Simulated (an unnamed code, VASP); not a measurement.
# Na3H in VASP and in the unnamed code

INCAR

```
  ALGO = Normal
  EDIFF = 1E-7
  EDIFFG = -0.04
  ENCUT = 600
  GGA = PE
  IBRION = 2
  ISIF = 3
  ISMEAR = 0
  LASPH = T
  LCHARG = F
  LREAL = F
  LWAVE = F
  NELM = 60
  NSW = 90
  PREC = Accurate
  SIGMA = 0.1
```

KPOINTS

```
k-points
0
Gamma
  4 4 4
```

POSCAR

```
Na3H
1.0
    4.0547975109      0.0000000000      0.0000000000
    0.0000000000      4.0547975109      0.0000000000
    0.0000000000      0.0000000000      4.0547975109
Na H
3 1
Direct
    0.0000000000      0.5000000000      0.5000000000
    0.5000000000      0.0000000000      0.5000000000
    0.5000000000      0.5000000000      0.0000000000
    0.0000000000      0.0000000000      0.0000000000
```

Input for the unnamed code:

```yaml
crystal:
  lattice:
    - [4.0547975109, 0.0, 0.0]
    - [0.0, 4.0547975109, 0.0]
    - [0.0, 0.0, 4.0547975109]
  atoms:
    - { symbol: Na, position: [0.0, 0.5, 0.5] }
    - { symbol: Na, position: [0.5, 0.0, 0.5] }
    - { symbol: Na, position: [0.5, 0.5, 0.0] }
    - { symbol: H, position: [0.0, 0.0, 0.0] }
basis:
  ecutwfc: 420
kpoints:
  mp_grid: { grid: [4, 4, 4] }
hamiltonian:
  xc: pbe
scf:
  occupations: { method: gaussian, width: 0.1 }
  lower_state_search: "off"
output:
  forces: true
  stress: true
  eigenvalues: true
relax:
  adjacent_minimum: "off"
  f_tol: 0.04
  max_steps: 70
  cell: { stress_tol: 0.4 }
```

Alike in both runs: task relaxation of cell and atoms; functional PBE; k mesh 4 × 4 × 4; occupations gaussian, width 0.1 eV; no spin polarisation.

|  | VASP | unnamed code |
| --- | --- | --- |
| version | VASP 6.6.1 | unnamed code |
| potentials or method | VASP PAW PBE potentials, release 64 (Na_pv, H), cutoff 600 eV | scalar-relativistic, plane waves, PAW |
| valence electrons in the cell | 22 | 28 |

The unnamed code gave:

| Property | Result |
| --- | --- |
| gap on the k mesh at the Fermi level, each at its own relaxed structure (eV) | none |
| relaxed volume (Å³/atom) | 25.59 |
| relaxed cell length with the largest relative difference (Å) | 4.678 |

Task: What did VASP give for the same quantities?

Result: gap on the k mesh at the Fermi level, each at its own relaxed structure (eV): none; relaxed volume (Å³/atom): 25.60; relaxed cell length with the largest relative difference (Å): 4.678.

A gap of «none» marks a metal or a gap that the smearing closes. VASP's potentials hold 22 valence electrons a cell and the unnamed code's 28, so a difference there can come from the potentials and not from the codes.

The k mesh is coarse, so the values compare programs but aren't converged. Noted on VASP's run: the volume moved by over 15 %.

Time and hardware:

- unnamed code: 11 s of wall time on 1 thread of an Arm Neoverse N1, started by `dft run input.yaml --threads 1 --pin off --max-ram 2560MiB --backend cpu --events-out ev --progress --plain --runs-dir out`.

Each run was timed once on a shared host, so it is rough. The unnamed code's time covers its whole relaxation, of 7 steps. The unnamed code was a development build. These times show the scale of the cost.
